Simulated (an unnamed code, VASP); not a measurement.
**Ag: VASP beside the unnamed code**

INCAR

```
PREC = Accurate
ENCUT = 600
EDIFF = 1E-6
ISMEAR = 0
SIGMA = 0.1
LREAL = F
LASPH = T
NELM = 60
ALGO = Fast
ISIF = 3
LWAVE = F
LCHARG = F
GGA = PS
IBRION = 2
NSW = 65
EDIFFG = -0.01
LUSENCCL = F
```

KPOINTS

```
regular mesh
0
Gamma
  18 18 3
```

POSCAR

```
Ag
1.0
    2.8671798247      0.0000000000      0.0000000000
   -1.4335899123      2.4830505654      0.0000000000
    0.0000000000      0.0000000000     18.7612875033
Ag
8
Direct
    0.0000000000      0.0000000000      0.0000000000
    0.3333333333      0.6666666667      0.1250000000
    0.0000000000      0.0000000000      0.2500000000
    0.3333333333      0.6666666667      0.3750000000
    0.6666666667      0.3333333333      0.5000000000
    0.3333333333      0.6666666667      0.6250000000
    0.0000000000      0.0000000000      0.7500000000
    0.6666666667      0.3333333333      0.8750000000
```

Input for the unnamed code:

```yaml
crystal:
  lattice:
    - [2.8671798247, 0.0, 0.0]
    - [-1.4335899123, 2.4830505654, 0.0]
    - [0.0, 0.0, 18.7612875033]
  atoms:
    - { symbol: Ag, position: [0.0, 0.0, 0.0] }
    - { symbol: Ag, position: [0.3333333333, 0.6666666667, 0.125] }
    - { symbol: Ag, position: [0.0, 0.0, 0.25] }
    - { symbol: Ag, position: [0.3333333333, 0.6666666667, 0.375] }
    - { symbol: Ag, position: [0.6666666667, 0.3333333333, 0.5] }
    - { symbol: Ag, position: [0.3333333333, 0.6666666667, 0.625] }
    - { symbol: Ag, position: [0.0, 0.0, 0.75] }
    - { symbol: Ag, position: [0.6666666667, 0.3333333333, 0.875] }
basis:
  ecutwfc: 420
kpoints:
  mp_grid: { grid: [18, 18, 3] }
hamiltonian:
  xc: pbesol
scf:
  occupations: { method: gaussian, width: 0.1 }
output:
  forces: true
  stress: true
  eigenvalues: true
  populations: true
relax:
  adjacent_minimum: "off"
  f_tol: 0.01
  max_steps: 45
  cell: { stress_tol: 0.05 }
```

Alike in both runs: task relaxation of cell and atoms; functional PBEsol; k mesh 18 × 18 × 3; occupations gaussian, width 0.1 eV; no spin polarisation.

|  | VASP | unnamed code |
| --- | --- | --- |
| version | VASP 6.6.1 | unnamed code |
| potentials or method | VASP PAW PBE potentials, release 64 (Ag) | scalar-relativistic, plane waves, PAW |
| plane-wave cutoff (eV) | 600 | 420 |
| valence electrons in the cell | 88 | 152 |

VASP gave:

* gap on the k mesh at the Fermi level, each at its own relaxed structure (eV): none
* relaxed volume (Å³/atom): 16.64
* relaxed length of the cell vector where the two differ most in proportion (Å): 2.865

Question: Which values does the unnamed code return?

Answer: gap on the k mesh at the Fermi level, each at its own relaxed structure (eV): none; relaxed volume (Å³/atom): 16.67; relaxed length of the cell vector where the two differ most in proportion (Å): 2.867.

VASP's potentials were made for PBE, not for PBEsol. A gap of «none» marks a metal or a gap that the smearing closes. VASP's potentials hold 88 valence electrons a cell and the unnamed code's 152, so a difference there can come from the potentials and not from the codes.

Time and hardware:

|  | VASP | unnamed code |
| --- | --- | --- |
| wall time | not given | 10 min |
| run on | 1 MPI rank | 1 thread |
| processor | AMD EPYC 7R13 (Zen 3) | Intel Xeon at 2.5 GHz (Skylake/Cascade Lake) |
| GPUs | 1 NVIDIA H100 GPU | none |
| launch command | `mpirun -np 1 vasp_std > vasp.out` | `dft run input.yaml --threads 1 --pin off --max-ram 2560MiB --backend cpu --events-out ev --progress --plain --runs-dir out` |

Each run was timed once on a shared host, so it is rough. The unnamed code's time covers its whole relaxation, of 4 steps. The unnamed code was a development build. These times show the scale of the cost.
